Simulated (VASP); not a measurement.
# Yb (Im-3m) in VASP: notebook

Yb is run at these levels: PBE, PBE+U; tasks: electric field gradients.

All numbers are computed with VASP 6.6.1; they aren't measurements. Logs are shortened: lines on timing, memory, paths and dates and some standing lists are left out, and cuts for length are marked.

## 1. The cell of the first run

The structure is cubic, space group Im-3m (No. 229). The conventional cell has a = 4.077 Å, b = 4.077 Å, c = 4.077 Å, α = 90.00°, β = 90.00°, γ = 90.00°. Yb (site symmetry m-3m) has 14 Yb at 3.53 to 4.08 Å within 4.6 Å.

This isn't the form of Yb at room conditions, which is fcc.

## 2. Electric field gradients, PBE (33.89 Å³/atom)

INCAR reads:

```
SYSTEM = Yb
  ALGO = Normal
  EDIFF = 1E-8
  ENCUT = 520
  GGA = PE
  ISIF = 2
  ISMEAR = -1
  LASPH = .TRUE.
  LCHARG = .FALSE.
  LEFG = .TRUE.
  LREAL = .FALSE.
  LWAVE = .FALSE.
  NBANDS = 18
  NELM = 80
  PREC = Accurate
  SIGMA = 0.05
```

KPOINTS reads:

```
k-points
0
G
  15 15 15
  0 0 0
```

POSCAR reads:

```
Yb
1.0
   -2.0385480028      2.0385480028      2.0385480028
    2.0385480028     -2.0385480028      2.0385480028
    2.0385480028      2.0385480028     -2.0385480028
Yb
1
Direct
    0.0000000000      0.0000000000      0.0000000000
```

Potentials or basis: VASP PAW PBE potentials, release 64 (Yb).

Run with:

```
> cat potpaw_PBE.64/Yb/POTCAR > POTCAR
> mpirun -np 1 vasp_std > vasp.out
```

OUTCAR:

```text
SYSTEM = Yb
   EDIFF = 1E-8
   ENCUT = 520
   GGA = PE
   ISIF = 2
   ISMEAR = -1
   LASPH = .TRUE.
   LREAL = .FALSE.
   NELM = 80
   PREC = Accurate

 ion  position               nearest neighbor table
   1  0.000  0.000  0.000-

  LATTYP: Found a body centered cubic cell.
 ALAT       =     4.0770960056

  Lattice vectors:

 A1 = (  -2.0385480028,   2.0385480028,   2.0385480028)
 A2 = (   2.0385480028,  -2.0385480028,   2.0385480028)
 A3 = (   2.0385480028,   2.0385480028,  -2.0385480028)

Analysis of symmetry for initial positions (statically):
=====================================================================
 Subroutine PRICEL returns:
 Original cell was already a primitive cell.

 Routine SETGRP: Setting up the symmetry group for a
 body centered cubic supercell.

 Subroutine GETGRP returns: Found 48 space group operations
 (whereof 48 operations were pure point group operations)
 out of a pool of 48 trial point group operations.

The static configuration has the point symmetry O_h .

Analysis of symmetry for dynamics (positions and initial velocities):
=====================================================================
 Subroutine PRICEL returns:
 Original cell was already a primitive cell.

 Routine SETGRP: Setting up the symmetry group for a
 body centered cubic supercell.

 Subroutine GETGRP returns: Found 48 space group operations
 (whereof 48 operations were pure point group operations)
 out of a pool of 48 trial point group operations.

The dynamic configuration has the point symmetry O_h .

 Subroutine INISYM returns: Found 48 space group operations
 (whereof 48 operations are pure point group operations),
 and found     1 'primitive' translations

----------------------------------------------------------------------------------------

                                     Primitive cell

  volume of cell :      33.8862

  direct lattice vectors                    reciprocal lattice vectors
    -2.038548003  2.038548003  2.038548003     0.000000000  0.245272615  0.245272615
     2.038548003 -2.038548003  2.038548003     0.245272615  0.000000000  0.245272615
     2.038548003  2.038548003 -2.038548003     0.245272615  0.245272615  0.000000000

  length of vectors
     3.530868715  3.530868715  3.530868715     0.346867859  0.346867859  0.346867859

  position of ions in fractional coordinates (direct lattice)
     0.000000000  0.000000000  0.000000000

  ion indices of the primitive-cell ions
   primitive index   ion index
                 1           1

----------------------------------------------------------------------------------------

 KPOINTS: k-points

Automatic generation of k-mesh.
 Grid dimensions read from file:
 generate k-points for:   15   15   15

 Generating k-lattice:

  Cartesian coordinates                     Fractional coordinates (reciprocal lattice)
     0.000000000  0.016351508  0.016351508     0.066666667  0.000000000  0.000000000
     0.016351508  0.000000000  0.016351508     0.000000000  0.066666667  0.000000000
     0.016351508  0.016351508  0.000000000     0.000000000  0.000000000  0.066666667

  Length of vectors
     0.023124524  0.023124524  0.023124524

  Shift w.r.t. Gamma in fractional coordinates (k-lattice)
     0.000000000  0.000000000  0.000000000

 Subroutine IBZKPT returns following result:
 ===========================================

 Found    120 irreducible k-points:

 Following reciprocal coordinates:
            Coordinates               Weight
  0.000000  0.000000  0.000000      1.000000
  0.066667  0.000000  0.000000     12.000000
  0.133333  0.000000  0.000000     12.000000
  0.200000  0.000000  0.000000     12.000000
  0.266667  0.000000  0.000000     12.000000
  0.333333  0.000000  0.000000     12.000000
[... 16 lines left out ...]
  0.333333  0.200000  0.000000     48.000000
  0.400000  0.200000  0.000000     24.000000
 [... further k-points ...]
   k-points           NKPTS =    120   k-points in BZ     NKDIM =    120   number of bands    NBANDS=     18
   number of dos      NEDOS =    301   number of ions     NIONS =      1
   total plane-waves  NPLWV =  21952
   dimension x,y,z NGX =    28 NGY =   28 NGZ =   28
   dimension x,y,z NGXF=    56 NGYF=   56 NGZF=   56
   ions per type =               1
   NGX,Y,Z   is equivalent  to a cutoff of  13.18, 13.18, 13.18 a.u.
   NGXF,Y,Z  is equivalent  to a cutoff of  26.37, 26.37, 26.37 a.u.
 SYSTEM =  Yb
   PREC   = accura    normal or accurate (medium, high low for compatibility)
   ISTART =      0    job   : 0-new  1-cont  2-samecut
   ICHARG =      2    charge: 1-file 2-atom 10-const
   ISPIN  =      1    spin polarized calculation?
   LNONCOLLINEAR =      F non collinear calculations
   LSORBIT =      F    spin-orbit coupling
   LASPH  =      T    aspherical Exc in radial PAW
   ENCUT  =  520.0 eV  38.22 Ry    6.18 a.u.   6.57  6.57  6.57*2*pi/ulx,y,z
   NELM   =     80;   NELMIN=  2; NELMDL= -5     # of ELM steps
   EDIFF  = 0.1E-07   stopping-criterion for ELM
   LREAL  =      F    real-space projection
   EDIFFG = 0.1E-06   stopping-criterion for IOM
   NSW    =      0    number of steps for IOM
   IBRION =     -1    ionic relax: 0-MD 1-quasi-New 2-CG
   NFREE  =      0    steps in history (QN), initial steepest desc. (CG)
   ISIF   =      2    stress and relaxation
   ISYM   =      2    0-nonsym 1-usesym 2-fastsym
   POTIM  = 0.5000    time-step for ionic-motion
   TEBEG  =    0.0;   TEEND  =   0.0 temperature during run
   PSTRESS=    0.0 pullay stress
   NELECT =      24.0000    total number of electrons
   NUPDOWN=      -1.0000    fix difference up-down
   EMIN   =  10.00;   EMAX   =-10.00  energy-range for DOS
   EFERMI =   0.00;   METHOD = LEGACY
   ISMEAR =    -1;   SIGMA  =   0.05  broadening in eV -4-tet -1-fermi 0-gaus
   EFERMI_NEDOS =   21; number of points for ismear=-14 and -15
   IALGO  =     38    algorithm
   IMIX   =      4    mixing-type and parameters
     AMIX     =   0.40;   BMIX     =  1.00
     AMIX_MAG =   1.60;   BMIX_MAG =  1.00
  volume/ion in A,a.u.               =      33.89       228.68
  Fermi-wavevector in a.u.,A,eV,Ry     =   1.459277  2.757633 28.973449  2.129488
  Thomas-Fermi vector in A             =   2.575863
   LORBIT       =      0    0 simple, 1 ext, 2 COOP (PROOUT), +10 PAW based schemes
   GGA     = PE    functional components
   LHFCALC =     F    Hartree Fock is set to
   AEXX    =    0.0000 exact exchange contribution
   IVDW    =     0    specifies the selected vdW correction
   LEPSILON=     F    determine dielectric tensor
   LRPA    =     F    only Hartree local field effects (RPA)
 non-spin polarized calculation
  energy-cutoff  :      520.00
  volume of cell :       33.89
 maximum number of plane-waves:       941
   NGX = 13   NGY = 13   NGZ = 13

 number of electron      24.0000008 magnetization

 Free energy of the ion-electron system (eV)
  ---------------------------------------------------
  ext. energy  EPLUGINS =         0.00000000
  ---------------------------------------------------
  free energy    TOTEN  =        -3.58332093 eV

  energy without entropy =       -3.57061434  energy(sigma->0) =       -3.57696763

 E-fermi :   1.7344     XC(G=0):  -9.7029

 val. band max:        1.7290945653   @ k =  -0.4000  -0.4667   0.2667
 cond. band min:       1.7410051201   @ k =  -0.3333  -0.4000   0.0667
 fundamental gap:      0.0119105548
 Fermi energy:         1.7344191050

 k-point     1 :       0.0000    0.0000    0.0000
  band No.  band energies     occupation
      1     -49.9319      2.00000
      2     -22.0732      2.00000
      3     -22.0732      2.00000
      4     -22.0732      2.00000
      5      -3.5125      2.00000
      6       1.2918      1.99971
[... 10 lines left out ...]
     17       6.7299      0.00000
     18      12.8516      0.00000

 k-point     2 :       0.0667    0.0000    0.0000
  band No.  band energies     occupation
      1     -49.9309      2.00000
      2     -22.0921      2.00000
      3     -22.0792      2.00000
      4     -22.0732      2.00000
      5      -3.3960      2.00000
      6       1.2922      1.99971
[... 10 lines left out ...]
     17       6.7281      0.00000
     18      12.9782      0.00000
[... 442 lines left out ...]
 k-point    24 :       0.4000    0.2000    0.0000
  band No.  band energies     occupation
      1     -49.9062      2.00000
      2     -22.4373      2.00000
      3     -22.2658      2.00000
      4     -22.1146      2.00000
      5       0.7346      2.00000
      6       1.3044      1.99963
[... 10 lines left out ...]
     17       8.7187      0.00000
     18      10.0205      0.00000

 [... further k-points ...]

------------------------ aborting loop because EDIFF is reached ----------------------------------------

  FORCE on cell =-STRESS in cart. coord.  units (eV):
  Direction    XX          YY          ZZ          XY          YZ          ZX
  --------------------------------------------------------------------------------------
  -------------------------------------------------------------------------------------
  Total        0.0253148      0.0253148      0.0253148     -0.0000000     -0.0000000      0.0000000
  in kB        1.1969124      1.1969124      1.1969124     -0.0000000     -0.0000000      0.0000000
  external PRESSURE =       1.1969124 kB  Pullay stress =       0.0000000 kB

 VOLUME and BASIS-vectors are now :
 -----------------------------------------------------------------------------
  energy-cutoff  :      520.00
  volume of cell :       33.89
      direct lattice vectors                 reciprocal lattice vectors
    -2.038548003  2.038548003  2.038548003     0.000000000  0.245272615  0.245272615
     2.038548003 -2.038548003  2.038548003     0.245272615  0.000000000  0.245272615
     2.038548003  2.038548003 -2.038548003     0.245272615  0.245272615  0.000000000

 POSITION                                       TOTAL-FORCE (eV/Angst)
 -----------------------------------------------------------------------------------
      0.00000      0.00000      0.00000         0.000000      0.000000     -0.000000
 -----------------------------------------------------------------------------------
    total drift:                               -0.000000     -0.000000     -0.000000

  FREE ENERGIE OF THE ION-ELECTRON SYSTEM (eV)
  ---------------------------------------------------
  free  energy   TOTEN  =        -3.5833209258 eV

  energy  without entropy=       -3.5706143419  energy(sigma->0) =       -3.57696763

 Electric field gradients (V/A^2)
---------------------------------------------------------------------
 ion       V_xx      V_yy      V_zz      V_xy      V_xz      V_yz
---------------------------------------------------------------------
   1      -0.000    -0.000     0.000     0.003     0.003     0.003
---------------------------------------------------------------------

 Electric field gradients after diagonalization (V/A^2)
 (convention: |V_zz| > |V_xx| > |V_yy|)
----------------------------------------------------------------------
 ion       V_xx      V_yy      V_zz     asymmetry (V_yy - V_xx)/ V_zz
----------------------------------------------------------------------
   1      -0.003    -0.003     0.005       0.000
----------------------------------------------------------------------

           NMR quadrupolar parameters

 Cq : quadrupolar parameter    Cq=e*Q*V_zz/h
 eta: asymmetry parameters     (V_yy - V_xx)/ V_zz
 Q  : nuclear electric quadrupole moment in mb (millibarn)
----------------------------------------------------------------------
 ion       Cq(MHz)       eta       Q (mb)
----------------------------------------------------------------------
   1       0.000       0.000       1.000
----------------------------------------------------------------------
```

Run time: 2.9 min. Hardware: 1 thread of Intel Xeon Platinum 8488C (Sapphire Rapids), shared host; peak memory 0.23 GiB.

Results:

```
Free energy                             : -3.5833 eV
Pressure                                : 0.1 GPa
Band gap on the k mesh                  : zero (bands 12 and 13 overlap by 0.67 eV)
Largest electric field gradient by atom : under 0.05 V/Å² on every atom
```

Levels at points of the mesh, in eV from the Fermi level:
| k point | band 10 | band 11 | band 12 | band 13 | band 14 | band 15 |
| --- | --- | --- | --- | --- | --- | --- |
| (0.00, 0.00, 0.00) | -0.30 | -0.30 | -0.27 | 3.00 | 3.00 | 3.00 |

Caveat: spin-orbit coupling is left out, which moves the levels of the heavy elements.

(Continued in part 2 of 3.)

The gap in the log of VASP goes by the Fermi energy; the results here count the filled bands.